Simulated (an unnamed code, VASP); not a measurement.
Two plane-wave programs on AlNi

Contents of INCAR:

```
SYSTEM = AlNi
  ALGO = Fast
  EDIFF = 1E-7
  ENCUT = 520
  GGA = PE
  ISIF = 2
  ISMEAR = 0
  LASPH = .TRUE.
  LCHARG = .FALSE.
  LREAL = .FALSE.
  LWAVE = .FALSE.
  NBANDS = 14
  NELM = 80
  PREC = Accurate
  SIGMA = 0.15
```

Contents of KPOINTS:

```
k-points
0
G
  16 16 16
  0 0 0
```

The input POSCAR:

```
AlNi
1.0
    2.1107312062     -2.1106962774      0.0000000000
    2.1107312062      2.1106962774      0.0000000000
    0.0000000000      0.0000000000      2.9004437058
Al Ni
1 1
Direct
    0.0000000000      0.0000000000      0.0000000000
    0.5000000000      0.5000000000      0.5000000000
```

Input for the unnamed code:

```yaml
crystal:
  lattice:
    - [2.1107312062, -2.1106962774, 0.0]
    - [2.1107312062, 2.1106962774, 0.0]
    - [0.0, 0.0, 2.9004437058]
  atoms:
    - { symbol: Al, position: [0.0, 0.0, 0.0] }
    - { symbol: Ni, position: [0.5, 0.5, 0.5] }
basis:
  ecutwfc: 520.0
kpoints:
  mp_grid: { grid: [16, 16, 16] }
hamiltonian:
  xc: pbe
  pseudopotentials: { kind: paw, paw: { folder: soft_1 } }
scf:
  occupations: { method: gaussian, width: 0.15 }
output:
  forces: true
  stress: true
  eigenvalues: true
```

Alike in both runs: task single point; functional PBE; k mesh 16 × 16 × 16; occupations gaussian, width 0.15 eV; no spin polarisation.

```csv
,VASP,unnamed code
version,VASP 6.6.1,unnamed code
potentials or method,"VASP PAW PBE potentials, release 64 (Al, Ni)","scalar-relativistic, plane waves, PAW"
plane-wave cutoff (eV),520,520
valence electrons in the cell,13,21
```

The unnamed code gave:

```
gap on the k mesh at the Fermi level (eV)                     : none
pressure (GPa)                                                : -9.0
traceless stress, the component that is largest in VASP (GPa) : 1.30
```

Task: Which values does VASP return?

Result: gap on the k mesh at the Fermi level (eV): none; pressure (GPa): -9.0; traceless stress, the component that is largest in VASP (GPa): 1.33.

A gap of «none» marks a metal or a gap that the smearing closes. VASP's potentials hold 13 valence electrons a cell and the unnamed code's 21, so a difference there can come from the potentials and not from the codes. The unnamed code's warnings: near symmetry operations not taken.

How long it took:

- unnamed code: 19 s of wall time on 2 threads of an Arm Neoverse N1, started by `dft run input.yaml --threads 2 --pin off --max-ram 4096MiB --backend cpu --events-out ev --progress --plain --runs-dir out`.

Each run was timed once on a shared host, so it is rough. A time includes anything else that the run computed. The unnamed code was a development build.
